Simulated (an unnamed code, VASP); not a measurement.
Two plane-wave programs on HfH4S4

```
Hf S H
1.0
    12.53000    0.00000    0.00000
     0.00000   12.53000    0.00000
     0.00000    0.00000   13.25000
Hf S H
1 4 4
Direct
  0.50001 0.50002 0.50013
  0.60721 0.61853 0.60490
  0.39281 0.38151 0.60490
  0.61853 0.39282 0.39537
  0.38150 0.60722 0.39537
  0.64089 0.53400 0.66065
  0.35914 0.46604 0.66065
  0.53399 0.35914 0.33962
  0.46603 0.64091 0.33962
```

Alike in both runs: task single point; functional PBE; k mesh 1 × 1 × 1; occupations gaussian, width 0.01 eV; no spin polarisation.

|  | VASP | unnamed code |
| --- | --- | --- |
| version | VASP 6.6.1 | unnamed code |
| potentials or method | VASP PAW PBE potentials, release 64 (Hf_pv, S, H) | scalar-relativistic, plane waves, PAW |
| plane-wave cutoff (eV) | 520 | 420 |
| valence electrons in the cell | 38 | 54 |

|  | VASP | unnamed code | unnamed code less VASP |
| --- | --- | --- | --- |
| gap on the k mesh at the Fermi level (eV) | 3.64 | 3.63 | -0.008 |
| rms of the force components (eV/Å) | 0.098 | 0.083 | -0.0145 |

VASP's potentials hold 38 valence electrons a cell and the unnamed code's 54, so a difference there can come from the potentials and not from the codes. The unnamed code's warnings: structure snapped to symmetry.

Neither program's run includes spin-orbit coupling.

Run times:

- unnamed code: 5.3 s of wall time on 2 threads of an Arm Neoverse V1, started by `dft run input.yaml --threads 2 --pin off --max-ram 5120MiB --backend cpu --events-out ev --progress --plain --runs-dir out`.

Each time is that of a single run on a shared host, so it is rough. A run may also have computed things that aren't shown. The unnamed code was a development build.
